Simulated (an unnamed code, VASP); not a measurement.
## One calculation of Ni3Ge, two programs

INCAR

```
  PREC = Accurate
  ENCUT = 520
  EDIFF = 1E-6
  ISMEAR = 0
  SIGMA = 0.15
  LREAL = False
  LASPH = True
  NELM = 80
  ALGO = Fast
  ISIF = 2
  LWAVE = False
  LCHARG = True
  GGA = PS
  LELF = True
  LVHAR = True
  NBANDS = 54
```

Contents of KPOINTS:

```
Automatic mesh
0
Gamma
  12 12 12
```

The input POSCAR:

```
Ni3Ge
1.0
   -3.5249142746      0.0000000000     -3.5249142746
    0.0000000000     -3.5249142746     -3.5249142746
   -3.5249142746     -3.5249142746      0.0000000000
Ni Ge
6 2
Direct
    0.5104107011      0.0104107011     -0.0104107011
    0.0104107011      0.5104107011      0.4895892989
    0.5104107011      0.0104107011      0.4895892989
    0.0104107011      0.5104107011     -0.0104107011
   -0.0141847421     -0.0141847421      0.5141847421
    0.4858152579      0.4858152579      0.0141847421
   -0.0053631853     -0.0053631853      0.0053631853
    0.4946368147      0.4946368147      0.5053631853
```

Input for the unnamed code:

```yaml
crystal:
  lattice:
    - [-3.5249142746, 0.0, -3.5249142746]
    - [0.0, -3.5249142746, -3.5249142746]
    - [-3.5249142746, -3.5249142746, 0.0]
  atoms:
    - { symbol: Ni, position: [0.5104107011, 0.0104107011, -0.0104107011] }
    - { symbol: Ni, position: [0.0104107011, 0.5104107011, 0.4895892989] }
    - { symbol: Ni, position: [0.5104107011, 0.0104107011, 0.4895892989] }
    - { symbol: Ni, position: [0.0104107011, 0.5104107011, -0.0104107011] }
    - { symbol: Ni, position: [-0.0141847421, -0.0141847421, 0.5141847421] }
    - { symbol: Ni, position: [0.4858152579, 0.4858152579, 0.0141847421] }
    - { symbol: Ge, position: [-0.0053631853, -0.0053631853, 0.0053631853] }
    - { symbol: Ge, position: [0.4946368147, 0.4946368147, 0.5053631853] }
basis:
  ecutwfc: 420
kpoints:
  mp_grid: { grid: [12, 12, 12] }
hamiltonian:
  xc: pbesol
scf:
  occupations: { method: gaussian, width: 0.15 }
output:
  forces: true
  stress: true
  eigenvalues: true
  write_density: true
  write_potential: true
  elf: true
  volumetric_format: npy
```

Change from the starting cell: mode 21 (298.8 1/cm) frozen in, largest displacement -0.100 Å.

Alike in both runs: task single point; functional PBEsol; k mesh 12 × 12 × 12; occupations gaussian, width 0.15 eV; no spin polarisation.

```csv
,VASP,unnamed code
version,VASP 6.6.1,unnamed code
potentials or method,"VASP PAW PBE potentials, release 64 (Ni, Ge_d)","scalar-relativistic, plane waves, PAW"
plane-wave cutoff (eV),520,420
valence electrons in the cell,88,136
```

|  | VASP | unnamed code | unnamed code less VASP |
| --- | --- | --- | --- |
| gap on the k mesh at the Fermi level (eV) | none | none | - |
| pressure (GPa) | 3.2 | 3.0 | -0.25 |
| rms of the force components (eV/Å) | 0.851 | 0.855 | +0.0044 |

VASP's potentials were made for PBE, not for PBEsol. Atom by atom the forces differ by 0.007 eV/Å (rms over components). A gap of «none» marks a metal or a gap that the smearing closes. VASP's potentials hold 88 valence electrons a cell and the unnamed code's 136, so a difference there can come from the potentials and not from the codes.

Cost of the runs:

|  | unnamed code | VASP |
| --- | --- | --- |
| wall time | 32 s | not given |
| run on | 2 threads | 1 core |
| processor | AMD EPYC 9R45 (Zen 5) | Intel Xeon 8259CL |
| launch command | `dft run input.yaml --threads 2 --pin off --max-ram 5120MiB --backend cpu --events-out ev --progress --plain --runs-dir out` | `mpirun -np 1 vasp_std > vasp.out` |

Each run was timed once on a host shared with other jobs, which can slow it. A run may also have computed things that aren't shown. The unnamed code was a development build. These times show the scale of the cost.
